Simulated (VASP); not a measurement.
# Ru (P6_3/mmc) in VASP: further runs

Ru is run at these levels: PBE; tasks: single point.

Program: VASP 6.6.1. These are calculated values, not measurements. Logs are shortened: lines on timing, memory, paths and dates and some standing lists are left out, and cuts for length are marked.

**1. The cell of the first run**

Symmetry: P6_3/mmc, No. 194, hexagonal system. The conventional cell has a = 2.783 Å, b = 2.783 Å, c = 4.297 Å, α = 90.00°, β = 90.00°, γ = 120.00°. Within 3.5 Å of Ru (site symmetry -6m2) lie 12 Ru at 2.68 to 2.78 Å.

**2. Single point, PBE**

INCAR reads:

```
SYSTEM = Ru
PREC = Accurate ; ENCUT = 520
EDIFF = 1E-7 ; ISMEAR = 0
SIGMA = 0.15 ; LREAL = .False.
LASPH = .True. ; NELM = 100
ALGO = Fast ; ISIF = 2
LWAVE = .False. ; LCHARG = .False.
GGA = PE ; NBANDS = 21
```

KPOINTS reads:

```
regular mesh
0
Gamma
  18 18 10
  0 0 0
```

POSCAR reads:

```
Ru
1.0
    2.7833000000      0.0000000000      0.0000000000
   -1.3916500000      2.4104085063      0.0000000000
    0.0000000000      0.0000000000      4.2966597850
Ru
2
Direct
    0.3333333333      0.6666666667      0.2500000000
    0.6666666667      0.3333333333      0.7500000000
```

Potentials or basis: VASP PAW PBE potentials, release 64 (Ru_pv).

Launch:

```sh
cat potpaw_PBE.64/Ru_pv/POTCAR > POTCAR
mpirun -np 1 vasp_std > vasp.out
```

OUTCAR:

```text
SYSTEM = Ru
   PREC = Accurate
   ENCUT = 520
   EDIFF = 1E-7
   ISMEAR = 0
   LREAL = .False.
   LASPH = .True.
   NELM = 100
   ISIF = 2
   GGA = PE

 ion  position               nearest neighbor table
   1  0.333  0.667  0.250-   2 2.68   2 2.68   2 2.68   2 2.68   2 2.68   2 2.68
   2  0.667  0.333  0.750-   1 2.68   1 2.68   1 2.68   1 2.68   1 2.68   1 2.68

  LATTYP: Found a hexagonal cell.
 ALAT       =     2.7833000000
 C/A-ratio  =     1.5437285902

  Lattice vectors:

 A1 = (   2.7833000000,   0.0000000000,   0.0000000000)
 A2 = (  -1.3916500000,   2.4104085063,   0.0000000000)
 A3 = (   0.0000000000,   0.0000000000,   4.2966597850)

Analysis of symmetry for initial positions (statically):
=====================================================================
 Subroutine PRICEL returns:
 Original cell was already a primitive cell.

 Routine SETGRP: Setting up the symmetry group for a
 hexagonal supercell.

 Subroutine GETGRP returns: Found 24 space group operations
 (whereof 12 operations were pure point group operations)
 out of a pool of 24 trial point group operations.

The static configuration has the point symmetry D_3d.
 The point group associated with its full space group is D_6h.

Analysis of symmetry for dynamics (positions and initial velocities):
=====================================================================
 Subroutine PRICEL returns:
 Original cell was already a primitive cell.

 Routine SETGRP: Setting up the symmetry group for a
 hexagonal supercell.

 Subroutine GETGRP returns: Found 24 space group operations
 (whereof 12 operations were pure point group operations)
 out of a pool of 24 trial point group operations.

The dynamic configuration has the point symmetry D_3d.
 The point group associated with its full space group is D_6h.

 Subroutine INISYM returns: Found 24 space group operations
 (whereof 12 operations are pure point group operations),
 and found     1 'primitive' translations

----------------------------------------------------------------------------------------

                                     Primitive cell

  volume of cell :      28.8258

  direct lattice vectors                    reciprocal lattice vectors
     2.783300000  0.000000000  0.000000000     0.359285740  0.207433719  0.000000000
    -1.391650000  2.410408506  0.000000000     0.000000000  0.414867437  0.000000000
     0.000000000  0.000000000  4.296659785     0.000000000  0.000000000  0.232738930

  length of vectors
     2.783300000  2.783300000  4.296659785     0.414867437  0.414867437  0.232738930

  position of ions in fractional coordinates (direct lattice)
     0.333333333  0.666666667  0.250000000
     0.666666667  0.333333333  0.750000000

  ion indices of the primitive-cell ions
   primitive index   ion index
                 1           1
                 2           2

----------------------------------------------------------------------------------------

 KPOINTS: regular mesh

Automatic generation of k-mesh.
 Grid dimensions read from file:
 generate k-points for:   18   18   10

 Generating k-lattice:

  Cartesian coordinates                     Fractional coordinates (reciprocal lattice)
     0.019960319  0.011524095  0.000000000     0.055555556  0.000000000  0.000000000
     0.000000000  0.023048191  0.000000000     0.000000000  0.055555556  0.000000000
     0.000000000  0.000000000  0.023273893     0.000000000  0.000000000  0.100000000

  Length of vectors
     0.023048191  0.023048191  0.023273893

  Shift w.r.t. Gamma in fractional coordinates (k-lattice)
     0.000000000  0.000000000  0.000000000

 Subroutine IBZKPT returns following result:
 ===========================================

 Found    222 irreducible k-points:

 Following reciprocal coordinates:
            Coordinates               Weight
  0.000000  0.000000  0.000000      1.000000
  0.055556 -0.000000  0.000000      6.000000
  0.111111 -0.000000  0.000000      6.000000
  0.166667  0.000000  0.000000      6.000000
  0.222222 -0.000000  0.000000      6.000000
  0.277778 -0.000000  0.000000      6.000000
[... 16 lines left out ...]
  0.333333  0.111111  0.000000     12.000000
  0.388889  0.111111  0.000000     12.000000
 [... further k-points ...]
   k-points           NKPTS =    222   k-points in BZ     NKDIM =    222   number of bands    NBANDS=     21
   number of dos      NEDOS =    301   number of ions     NIONS =      2
   total plane-waves  NPLWV =  18432
   dimension x,y,z NGX =    24 NGY =   24 NGZ =   32
   dimension x,y,z NGXF=    48 NGYF=   48 NGZF=   64
   ions per type =               2
   NGX,Y,Z   is equivalent  to a cutoff of  14.34, 14.34, 12.38 a.u.
   NGXF,Y,Z  is equivalent  to a cutoff of  28.67, 28.67, 24.76 a.u.
 SYSTEM =  Ru
   PREC   = accura    normal or accurate (medium, high low for compatibility)
   ISTART =      0    job   : 0-new  1-cont  2-samecut
   ICHARG =      2    charge: 1-file 2-atom 10-const
   ISPIN  =      1    spin polarized calculation?
   LNONCOLLINEAR =      F non collinear calculations
   LSORBIT =      F    spin-orbit coupling
   LASPH  =      T    aspherical Exc in radial PAW
   ENCUT  =  520.0 eV  38.22 Ry    6.18 a.u.   5.18  5.18  7.99*2*pi/ulx,y,z
   NELM   =    100;   NELMIN=  2; NELMDL= -5     # of ELM steps
   EDIFF  = 0.1E-06   stopping-criterion for ELM
   LREAL  =      F    real-space projection
   EDIFFG = 0.1E-05   stopping-criterion for IOM
   NSW    =      0    number of steps for IOM
   IBRION =     -1    ionic relax: 0-MD 1-quasi-New 2-CG
   NFREE  =      0    steps in history (QN), initial steepest desc. (CG)
   ISIF   =      2    stress and relaxation
   ISYM   =      2    0-nonsym 1-usesym 2-fastsym
   POTIM  = 0.5000    time-step for ionic-motion
   TEBEG  =    0.0;   TEEND  =   0.0 temperature during run
   PSTRESS=    0.0 pullay stress
   NELECT =      28.0000    total number of electrons
   NUPDOWN=      -1.0000    fix difference up-down
   EMIN   =  10.00;   EMAX   =-10.00  energy-range for DOS
   EFERMI =   0.00;   METHOD = LEGACY
   ISMEAR =     0;   SIGMA  =   0.15  broadening in eV -4-tet -1-fermi 0-gaus
   EFERMI_NEDOS =   21; number of points for ismear=-14 and -15
   IALGO  =     68    algorithm
   IMIX   =      4    mixing-type and parameters
     AMIX     =   0.40;   BMIX     =  1.00
     AMIX_MAG =   1.60;   BMIX_MAG =  1.00
  volume/ion in A,a.u.               =      14.41        97.26
  Fermi-wavevector in a.u.,A,eV,Ry     =   1.621313  3.063838 35.765050  2.628657
  Thomas-Fermi vector in A             =   2.715110
   LORBIT       =      0    0 simple, 1 ext, 2 COOP (PROOUT), +10 PAW based schemes
   GGA     = PE    functional components
   LHFCALC =     F    Hartree Fock is set to
   AEXX    =    0.0000 exact exchange contribution
   IVDW    =     0    specifies the selected vdW correction
   LEPSILON=     F    determine dielectric tensor
   LRPA    =     F    only Hartree local field effects (RPA)
 non-spin polarized calculation
 RMM-DIIS sequential band-by-band and
 Gauss-broadening in eV      SIGMA  =   0.15
  energy-cutoff  :      520.00
  volume of cell :       28.83
 maximum number of plane-waves:       795
 NGX is ok and might be reduce to    24

 number of electron      28.0000004 magnetization

 Free energy of the ion-electron system (eV)
  ---------------------------------------------------
  ext. energy  EPLUGINS =         0.00000000
  ---------------------------------------------------
  free energy    TOTEN  =       -18.41438468 eV

  energy without entropy =      -18.39269892  energy(sigma->0) =      -18.40354180

 E-fermi :  11.7872     XC(G=0): -13.7493

 val. band max:       11.7847525123   @ k =   0.2778   0.1667   0.2000
 cond. band min:      11.7964673755   @ k =   0.1111  -0.0000   0.4000
 fundamental gap:      0.0117148632
 Fermi energy:        11.7872088071

 k-point     1 :       0.0000    0.0000    0.0000
  band No.  band energies     occupation
      1     -31.6849      2.00000
      2     -30.9148      2.00000
      3     -30.9148      2.00000
      4     -30.7541      2.00000
      5     -30.7541      2.00000
      6     -30.6967      2.00000
[... 13 lines left out ...]
     20      22.2840      0.00000
     21      22.2905      0.00000

 k-point     2 :       0.0556   -0.0000    0.0000
  band No.  band energies     occupation
      1     -31.6761      2.00000
      2     -30.9315      2.00000
      3     -30.9208      2.00000
      4     -30.7719      2.00000
      5     -30.7562      2.00000
      6     -30.7014      2.00000
[... 13 lines left out ...]
     20      22.2840      0.00000
     21      22.2903      0.00000

 k-point     3 :       0.1111   -0.0000    0.0000
  band No.  band energies     occupation
      1     -31.6504      2.00000
      2     -30.9797      2.00000
      3     -30.9379      2.00000
      4     -30.8225      2.00000
      5     -30.7624      2.00000
      6     -30.7152      2.00000
[... 13 lines left out ...]
     20      22.2840      0.00000
     21      22.2897      0.00000

 k-point     4 :       0.1667    0.0000    0.0000
  band No.  band energies     occupation
      1     -31.6092      2.00000
      2     -31.0536      2.00000
      3     -30.9635      2.00000
      4     -30.8988      2.00000
      5     -30.7725      2.00000
      6     -30.7382      2.00000
[... 13 lines left out ...]
     20      22.2839      0.00000
     21      22.2888      0.00000

 k-point     5 :       0.2222   -0.0000    0.0000
  band No.  band energies     occupation
      1     -31.5551      2.00000
      2     -31.1447      2.00000
      3     -30.9938      2.00000
      4     -30.9904      2.00000
      5     -30.7856      2.00000
      6     -30.7699      2.00000
[... 13 lines left out ...]
     20      22.2839      0.00000
     21      22.2879      0.00000
[... 382 lines left out ...]
     20      22.2865      0.00000
     21      24.1638      0.00000

 k-point    22 :       0.2778    0.1111    0.0000
  band No.  band energies     occupation
      1     -31.4033      2.00000
      2     -31.3227      2.00000
      3     -31.2058      2.00000
      4     -31.0543      2.00000
      5     -30.8692      2.00000
      6     -30.8531      2.00000
[... 13 lines left out ...]
     20      22.4392      0.00000
     21      24.7704      0.00000

 k-point    23 :       0.3333    0.1111    0.0000
  band No.  band energies     occupation
      1     -31.3934      2.00000
      2     -31.3374      2.00000
      3     -31.2485      2.00000
      4     -31.0949      2.00000
      5     -30.9177      2.00000
      6     -30.8683      2.00000
[... 13 lines left out ...]
     20      22.5347      0.00000
     21      23.8226      0.00000

 k-point    24 :       0.3889    0.1111    0.0000
  band No.  band energies     occupation
      1     -31.4395      2.00000
      2     -31.2839      2.00000
      3     -31.2762      2.00000
      4     -31.1212      2.00000
      5     -30.9599      2.00000
      6     -30.8781      2.00000
[... 13 lines left out ...]
     20      23.1551      0.00000
     21      23.4835      0.00000

 [... further k-points ...]
[... 5 lines left out ...]
  --------------------------------------------------------------------------------------
  -------------------------------------------------------------------------------------
  Total       -2.6930103     -2.6930103     -1.3403287      0.0000000     -0.0000000      0.0000000
  in kB     -149.6810982   -149.6810982    -74.4972551      0.0000000     -0.0000000      0.0000000
  external PRESSURE =    -124.6198171 kB  Pullay stress =       0.0000000 kB

 VOLUME and BASIS-vectors are now :
 -----------------------------------------------------------------------------
  energy-cutoff  :      520.00
  volume of cell :       28.83
      direct lattice vectors                 reciprocal lattice vectors
     2.783300000  0.000000000  0.000000000     0.359285740  0.207433719  0.000000000
    -1.391650000  2.410408506  0.000000000     0.000000000  0.414867437  0.000000000
     0.000000000  0.000000000  4.296659785     0.000000000  0.000000000  0.232738930

 POSITION                                       TOTAL-FORCE (eV/Angst)
 -----------------------------------------------------------------------------------
     -0.00000      1.60694      1.07416         0.000000     -0.000000      0.000000
      1.39165      0.80347      3.22249        -0.000000      0.000000      0.000000
 -----------------------------------------------------------------------------------
    total drift:                               -0.000000      0.000000     -0.000000

  FREE ENERGIE OF THE ION-ELECTRON SYSTEM (eV)
  ---------------------------------------------------
  free  energy   TOTEN  =       -18.4143846772 eV

  energy  without entropy=      -18.3926989186  energy(sigma->0) =      -18.40354180
```

Run time: 68 s. Hardware: 1 thread of Intel Xeon Platinum 8488C (Sapphire Rapids), shared host; peak memory 0.23 GiB.

Results:

| Item | Value |
| --- | --- |
| Free energy | -18.4144 eV |
| Pressure | -12.5 GPa |
| Band gap on the k mesh | zero (bands 14 and 15 overlap by 2.87 eV) |

Caveat: the stress differs along the axes, from -15 to -7 GPa.

**3. Single point, PBE**

This run uses another cell than the first one, of 14.47 Å³/atom.

INCAR reads:

```
SYSTEM = Ru
PREC = Accurate
ENCUT = 520
EDIFF = 1E-6
ISMEAR = 0
SIGMA = 0.15
LREAL = .FALSE.
LASPH = .TRUE.
NELM = 80
ALGO = Fast
ISIF = 2
LWAVE = .FALSE.
LCHARG = .FALSE.
GGA = PE
NBANDS = 21
```

KPOINTS reads:

```
Automatic mesh
0
G
  18 18 10
  0 0 0
```

POSCAR reads:

```
Ru
1.0
    2.8467000000      0.0000000000      0.0000000000
   -1.4233500000      2.4653145169      0.0000000000
    0.0000000000      0.0000000000      4.1248000000
Ru
2
Direct
    0.3333333333      0.6666666667      0.2500000000
    0.6666666667      0.3333333333      0.7500000000
```

Potentials or basis: VASP PAW PBE potentials, release 64 (Ru_pv).

Launch:

```sh
cat potpaw_PBE.64/Ru_pv/POTCAR > POTCAR
mpirun -np 1 vasp_std > vasp.out
```

Wall time 57 s (1 thread of Intel Xeon Platinum 8488C (Sapphire Rapids), shared host); peak memory 0.22 GiB.

Results (log left out):

```
Free energy            : -18.2653 eV
Pressure               : -10.7 GPa
Band gap on the k mesh : zero (bands 14 and 15 overlap by 2.68 eV)
```

Stress tensor (GPa, compression positive):
```
-20.24   0.00   0.00
  0.00 -20.24   0.00
  0.00   0.00   8.45
```

Levels at points of the mesh, in eV from the Fermi level:
```csv
k point,band 12,band 13,band 14,band 15,band 16,band 17
"(0.00, 0.00, 0.00)",-1.90,-1.68,-1.68,-1.48,1.05,1.05
"(0.50, 0.00, 0.00)",-1.47,-0.96,0.75,1.33,2.03,3.44
"(0.00, 0.00, 0.50)",-2.88,-2.09,-2.09,0.58,0.58,0.58
"(0.50, 0.00, 0.50)",-1.30,0.31,0.31,1.14,1.14,3.02
```

Caveat: the stress differs along the axes, from -20 to 8 GPa.

**4. Single point, PBE**

This run uses another cell than the first one, of 14.50 Å³/atom.

INCAR reads:

```
PREC = Accurate ; ENCUT = 520
EDIFF = 1E-7 ; ISMEAR = 0
SIGMA = 0.15 ; LREAL = False
LASPH = True ; NELM = 60
ALGO = Fast ; ISIF = 2
LWAVE = False ; LCHARG = False
GGA = PE ; NBANDS = 21
```

KPOINTS reads:

```
regular mesh
0
Gamma
  18 18 10
```

POSCAR reads:

```
Ru
1.0
    2.9102000000      0.0000000000      0.0000000000
   -1.4551000000      2.5203071301      0.0000000000
    0.0000000000      0.0000000000      3.9529000000
Ru
2
Direct
    0.3333333333      0.6666666667      0.2500000000
    0.6666666667      0.3333333333      0.7500000000
```

Launch:

```sh
cat potpaw_PBE.64/Ru_pv/POTCAR > POTCAR
mpirun -np 1 vasp_std > vasp.out
```

Wall time 74 s (1 thread of Intel Xeon Platinum 8488C (Sapphire Rapids), shared host); peak memory 0.22 GiB.

The run converged. Its results:

| Property | Result |
| --- | --- |
| Free energy | -17.9739 eV |
| Pressure | -6.1 GPa |
| Band gap on the k mesh | zero (bands 14 and 15 overlap by 2.47 eV) |

Stress tensor (GPa, compression positive):
```
-20.76   0.00   0.00
  0.00 -20.76   0.00
  0.00   0.00  23.10
```

Levels at points of the mesh, in eV from the Fermi level:
```
           k point  band 10  band 11  band 12  band 13  band 14  band 15  band 16  band 17  band 18  band 19
(0.00, 0.00, 0.00)    -2.59    -2.34    -2.34    -1.64    -1.64    -0.97     1.05     1.05     3.04    10.51
(0.50, 0.00, 0.00)    -3.71    -2.20    -1.17    -0.62     0.36     1.14     2.24     3.16     4.95    10.84
(0.00, 0.00, 0.50)    -3.21    -3.21    -3.21    -1.76    -1.76     0.74     0.74     0.74     0.74    10.51
(0.50, 0.00, 0.50)    -3.65    -1.57    -1.57     0.21     0.21     0.91     0.91     2.87     2.87     9.60
```

Caveat: the stress differs along the axes, from -21 to 23 GPa.

(Part 1 of 2 ends here.)

The gap in the log of VASP goes by the Fermi energy; the results here count the filled bands.